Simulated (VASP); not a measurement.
# LiY3 (Im-3m) in VASP: single point with PBE

Aim: the single point of LiY3 with PBE.

Everything below comes from runs of VASP 6.6.1. Logs are shortened: lines on timing, memory, paths and dates and some standing lists are left out, and cuts for length are marked.

## 1. The cell of the first run

The structure is cubic, space group Im-3m (No. 229). Conventional cell: a = 6.248 Å, b = 6.248 Å, c = 6.248 Å, α = 90.00°, β = 90.00°, γ = 90.00°. Within 4.1 Å of Li (site symmetry m-3m) lie 6 Y at 3.12 Å. Y (site symmetry 4/mmm) has 2 Li at 3.12 Å and 4 Y at 3.12 Å within 4.1 Å.

The cell was generated, and may not be a known phase.

## 2. Single point, PBE

INCAR

```
ALGO = All ; EDIFF = 1E-6
ENCUT = 1000 ; GGA = PE
GGA_COMPAT = F ; ISEARCH = 1
ISIF = 2 ; ISMEAR = 0
KPAR = 4 ; LASPH = T
LCHARG = F ; LREAL = F
LWAVE = F ; NBANDS = 26
NELM = 300 ; PREC = Accurate
SIGMA = 0.1
```

KPOINTS

```
k-points
0
Gamma
  10 10 10
```

POSCAR

```
LiY3
1.0
   -3.1240747043      3.1240747043      3.1240747043
    3.1240747043     -3.1240747043      3.1240747043
    3.1240747043      3.1240747043     -3.1240747043
Li Y
1 3
Direct
    0.0000000000      0.0000000000      0.0000000000
    0.0000000000      0.5000000000      0.5000000000
    0.5000000000      0.0000000000      0.5000000000
    0.5000000000      0.5000000000      0.0000000000
```

Potentials or basis: VASP PAW PBE potentials, release 64 (Li_sv, Y_sv).

Started as:

```bash
cat potpaw_PBE.64/Li_sv/POTCAR potpaw_PBE.64/Y_sv/POTCAR > POTCAR
mpirun -np 4 vasp_std > vasp.out
```

OUTCAR:

```text
EDIFF = 1E-6
   ENCUT = 1000
   GGA = PE
   ISIF = 2
   ISMEAR = 0
   LASPH = T
   LREAL = F
   NELM = 300
   PREC = Accurate

 ion  position               nearest neighbor table
   1  0.000  0.000  0.000-   2 3.12   3 3.12   4 3.12   2 3.12   3 3.12   4 3.12
   2  0.000  0.500  0.500-   1 3.12   3 3.12   4 3.12   1 3.12   4 3.12   3 3.12
   3  0.500  0.000  0.500-   1 3.12   2 3.12   4 3.12   4 3.12   1 3.12   2 3.12
   4  0.500  0.500  0.000-   1 3.12   2 3.12   3 3.12   3 3.12   2 3.12   1 3.12

  LATTYP: Found a body centered cubic cell.
 ALAT       =     6.2481494086

  Lattice vectors:

 A1 = (  -3.1240747043,   3.1240747043,   3.1240747043)
 A2 = (   3.1240747043,  -3.1240747043,   3.1240747043)
 A3 = (   3.1240747043,   3.1240747043,  -3.1240747043)

Analysis of symmetry for initial positions (statically):
=====================================================================
 Subroutine PRICEL returns:
 Original cell was already a primitive cell.

 Routine SETGRP: Setting up the symmetry group for a
 body centered cubic supercell.

 Subroutine GETGRP returns: Found 48 space group operations
 (whereof 48 operations were pure point group operations)
 out of a pool of 48 trial point group operations.

The static configuration has the point symmetry O_h .

Analysis of symmetry for dynamics (positions and initial velocities):
=====================================================================
 Subroutine PRICEL returns:
 Original cell was already a primitive cell.

 Routine SETGRP: Setting up the symmetry group for a
 body centered cubic supercell.

 Subroutine GETGRP returns: Found 48 space group operations
 (whereof 48 operations were pure point group operations)
 out of a pool of 48 trial point group operations.

The dynamic configuration has the point symmetry O_h .

 Subroutine INISYM returns: Found 48 space group operations
 (whereof 48 operations are pure point group operations),
 and found     1 'primitive' translations

----------------------------------------------------------------------------------------

                                     Primitive cell

  volume of cell :     121.9619

  direct lattice vectors                    reciprocal lattice vectors
    -3.124074704  3.124074704  3.124074704     0.000000000  0.160047389  0.160047389
     3.124074704 -3.124074704  3.124074704     0.160047389  0.000000000  0.160047389
     3.124074704  3.124074704 -3.124074704     0.160047389  0.160047389  0.000000000

  length of vectors
     5.411056114  5.411056114  5.411056114     0.226341188  0.226341188  0.226341188

  position of ions in fractional coordinates (direct lattice)
     0.000000000  0.000000000  0.000000000
     0.000000000  0.500000000  0.500000000
     0.500000000  0.000000000  0.500000000
     0.500000000  0.500000000  0.000000000

  ion indices of the primitive-cell ions
   primitive index   ion index
                 1           1
                 2           2
                 3           3
                 4           4

----------------------------------------------------------------------------------------

 KPOINTS: k-points

Automatic generation of k-mesh.
 Grid dimensions read from file:
 generate k-points for:   10   10   10

 Generating k-lattice:

  Cartesian coordinates                     Fractional coordinates (reciprocal lattice)
     0.000000000  0.016004739  0.016004739     0.100000000  0.000000000  0.000000000
     0.016004739  0.000000000  0.016004739     0.000000000  0.100000000  0.000000000
     0.016004739  0.016004739  0.000000000     0.000000000  0.000000000  0.100000000

  Length of vectors
     0.022634119  0.022634119  0.022634119

  Shift w.r.t. Gamma in fractional coordinates (k-lattice)
     0.000000000  0.000000000  0.000000000

 Subroutine IBZKPT returns following result:
 ===========================================

 Found     47 irreducible k-points:

 Following reciprocal coordinates:
            Coordinates               Weight
  0.000000  0.000000  0.000000      1.000000
  0.100000  0.000000  0.000000     12.000000
  0.200000  0.000000  0.000000     12.000000
  0.300000  0.000000  0.000000     12.000000
  0.400000  0.000000  0.000000     12.000000
  0.500000  0.000000  0.000000      6.000000
[... 16 lines left out ...]
  0.300000  0.300000  0.100000      8.000000
 -0.300000  0.300000  0.100000     24.000000
 [... further k-points ...]
   k-points           NKPTS =     47   k-points in BZ     NKDIM =     47   number of bands    NBANDS=     26
   number of dos      NEDOS =    301   number of ions     NIONS =      4
   total plane-waves  NPLWV = 175616
   dimension x,y,z NGX =    56 NGY =   56 NGZ =   56
   dimension x,y,z NGXF=   112 NGYF=  112 NGZF=  112
   ions per type =               1   3
   NGX,Y,Z   is equivalent  to a cutoff of  17.21, 17.21, 17.21 a.u.
   NGXF,Y,Z  is equivalent  to a cutoff of  34.41, 34.41, 34.41 a.u.
 SYSTEM =  unknown system
   PREC   = accura    normal or accurate (medium, high low for compatibility)
   ISTART =      0    job   : 0-new  1-cont  2-samecut
   ICHARG =      2    charge: 1-file 2-atom 10-const
   ISPIN  =      1    spin polarized calculation?
   LNONCOLLINEAR =      F non collinear calculations
   LSORBIT =      F    spin-orbit coupling
   LASPH  =      T    aspherical Exc in radial PAW
   ENCUT  = 1000.0 eV  73.50 Ry    8.57 a.u.  13.95 13.95 13.95*2*pi/ulx,y,z
   NELM   =    300;   NELMIN=  2; NELMDL= -5     # of ELM steps
   EDIFF  = 0.1E-05   stopping-criterion for ELM
   LREAL  =      F    real-space projection
   EDIFFG = 0.1E-04   stopping-criterion for IOM
   NSW    =      0    number of steps for IOM
   IBRION =     -1    ionic relax: 0-MD 1-quasi-New 2-CG
   NFREE  =      0    steps in history (QN), initial steepest desc. (CG)
   ISIF   =      2    stress and relaxation
   ISYM   =      2    0-nonsym 1-usesym 2-fastsym
   POTIM  = 0.5000    time-step for ionic-motion
   TEBEG  =    0.0;   TEEND  =   0.0 temperature during run
   PSTRESS=    0.0 pullay stress
   NELECT =      36.0000    total number of electrons
   NUPDOWN=      -1.0000    fix difference up-down
   EMIN   =  10.00;   EMAX   =-10.00  energy-range for DOS
   EFERMI =   0.00;   METHOD = LEGACY
   ISMEAR =     0;   SIGMA  =   0.10  broadening in eV -4-tet -1-fermi 0-gaus
   EFERMI_NEDOS =   21; number of points for ismear=-14 and -15
   IALGO  =     58    algorithm
   IMIX   =      4    mixing-type and parameters
     AMIX     =   0.40;   BMIX     =  1.00
     AMIX_MAG =   1.60;   BMIX_MAG =  1.00
  volume/ion in A,a.u.               =      30.49       205.76
  Fermi-wavevector in a.u.,A,eV,Ry     =   1.090019  2.059838 16.165659  1.188142
  Thomas-Fermi vector in A             =   2.226235
   LORBIT       =      0    0 simple, 1 ext, 2 COOP (PROOUT), +10 PAW based schemes
   GGA     = PE    functional components
   LHFCALC =     F    Hartree Fock is set to
   AEXX    =    0.0000 exact exchange contribution
   IVDW    =     0    specifies the selected vdW correction
   LEPSILON=     F    determine dielectric tensor
   LRPA    =     F    only Hartree local field effects (RPA)
 non-spin polarized calculation
 Gauss-broadening in eV      SIGMA  =   0.10
  energy-cutoff  :     1000.00
  volume of cell :      121.96
 maximum number of plane-waves:      8793
   NGX = 27   NGY = 27   NGZ = 27

 number of electron      36.0000000 magnetization

 Free energy of the ion-electron system (eV)
  ---------------------------------------------------
  ext. energy  EPLUGINS =         0.00000000
  ---------------------------------------------------
  free energy    TOTEN  =       -18.80626433 eV

  energy without entropy =      -18.77931792  energy(sigma->0) =      -18.79279112

 E-fermi :   2.3709     XC(G=0):  -8.8882

 val. band max:        2.3637796497   @ k =   0.5000   0.5000   0.5000
 cond. band min:       2.3827081974   @ k =   0.5000   0.5000   0.5000
 fundamental gap:      0.0189285477
 Fermi energy:         2.3708902128

 k-point     1 :       0.0000    0.0000    0.0000
  band No.  band energies     occupation
      1     -44.0340      2.00000
      2     -40.5443      2.00000
      3     -40.3819      2.00000
      4     -40.3819      2.00000
      5     -20.9428      2.00000
      6     -20.9428      2.00000
[... 18 lines left out ...]
     25       5.6769      0.00000
     26       6.1309      0.00000

 k-point     2 :       0.1000    0.0000    0.0000
  band No.  band energies     occupation
      1     -44.0340      2.00000
      2     -40.5407      2.00000
      3     -40.3855      2.00000
      4     -40.3820      2.00000
      5     -20.9433      2.00000
      6     -20.9219      2.00000
[... 18 lines left out ...]
     25       5.9032      0.00000
     26       5.9941      0.00000

 k-point     3 :       0.2000    0.0000    0.0000
  band No.  band energies     occupation
      1     -44.0340      2.00000
      2     -40.5306      2.00000
      3     -40.3956      2.00000
      4     -40.3824      2.00000
      5     -20.9444      2.00000
      6     -20.8608      2.00000
[... 18 lines left out ...]
     25       5.4712      0.00000
     26       5.7078      0.00000

 k-point     4 :       0.3000    0.0000    0.0000
  band No.  band energies     occupation
      1     -44.0339      2.00000
      2     -40.5154      2.00000
      3     -40.4109      2.00000
      4     -40.3828      2.00000
      5     -20.9459      2.00000
      6     -20.7647      2.00000
[... 18 lines left out ...]
     25       4.9741      0.00000
     26       5.0599      0.00000
[... 496 lines left out ...]
      1     -44.0340      2.00000
      2     -40.5281      2.00000
      3     -40.4042      2.00000
      4     -40.3763      2.00000
      5     -20.9455      2.00000
      6     -20.9238      2.00000
[... 18 lines left out ...]
     25       5.3741      0.00000
     26       5.4317      0.00000

 k-point    23 :       0.3000    0.3000    0.1000
  band No.  band energies     occupation
      1     -44.0339      2.00000
      2     -40.4530      2.00000
      3     -40.4530      2.00000
      4     -40.4041      2.00000
      5     -20.6483      2.00000
      6     -20.6295      2.00000
[... 18 lines left out ...]
     25       4.4871      0.00000
     26       5.2239      0.00000

 k-point    24 :      -0.3000    0.3000    0.1000
  band No.  band energies     occupation
      1     -44.0339      2.00000
      2     -40.5140      2.00000
      3     -40.4196      2.00000
      4     -40.3754      2.00000
      5     -20.9476      2.00000
      6     -20.8630      2.00000
[... 18 lines left out ...]
     25       4.7777      0.00000
     26       4.9479      0.00000

 [... further k-points ...]

------------------------ aborting loop because EDIFF is reached ----------------------------------------

  FORCE on cell =-STRESS in cart. coord.  units (eV):
  Direction    XX          YY          ZZ          XY          YZ          ZX
  --------------------------------------------------------------------------------------
  -------------------------------------------------------------------------------------
  Total       -0.0229337     -0.0229337     -0.0229337     -0.0000000      0.0000000      0.0000000
  in kB       -0.3012734     -0.3012734     -0.3012734     -0.0000000      0.0000000      0.0000000
  external PRESSURE =      -0.3012734 kB  Pullay stress =       0.0000000 kB

 VOLUME and BASIS-vectors are now :
 -----------------------------------------------------------------------------
  energy-cutoff  :     1000.00
  volume of cell :      121.96
      direct lattice vectors                 reciprocal lattice vectors
    -3.124074704  3.124074704  3.124074704     0.000000000  0.160047389  0.160047389
     3.124074704 -3.124074704  3.124074704     0.160047389  0.000000000  0.160047389
     3.124074704  3.124074704 -3.124074704     0.160047389  0.160047389  0.000000000

 POSITION                                       TOTAL-FORCE (eV/Angst)
 -----------------------------------------------------------------------------------
      0.00000      0.00000      0.00000         0.000000      0.000000     -0.000000
      3.12407      0.00000      0.00000         0.000000     -0.000000      0.000000
      0.00000      3.12407      0.00000        -0.000000      0.000000     -0.000000
      0.00000      0.00000      3.12407        -0.000000      0.000000     -0.000000
 -----------------------------------------------------------------------------------
    total drift:                               -0.000000     -0.000000      0.000000

  FREE ENERGIE OF THE ION-ELECTRON SYSTEM (eV)
  ---------------------------------------------------
  free  energy   TOTEN  =       -18.8062643272 eV

  energy  without entropy=      -18.7793172627  energy(sigma->0) =      -18.79279079
```

Wall time 3.3 min (4 MPI ranks of Intel Xeon Platinum 8259CL at 2.50GHz (Skylake/Cascade Lake), shared host); peak memory 1 GiB.

What came out:

```
Free energy            : -18.8063 eV
Pressure               : 0.0 GPa
Band gap on the k mesh : zero (bands 18 and 19 overlap by 1.46 eV)
```
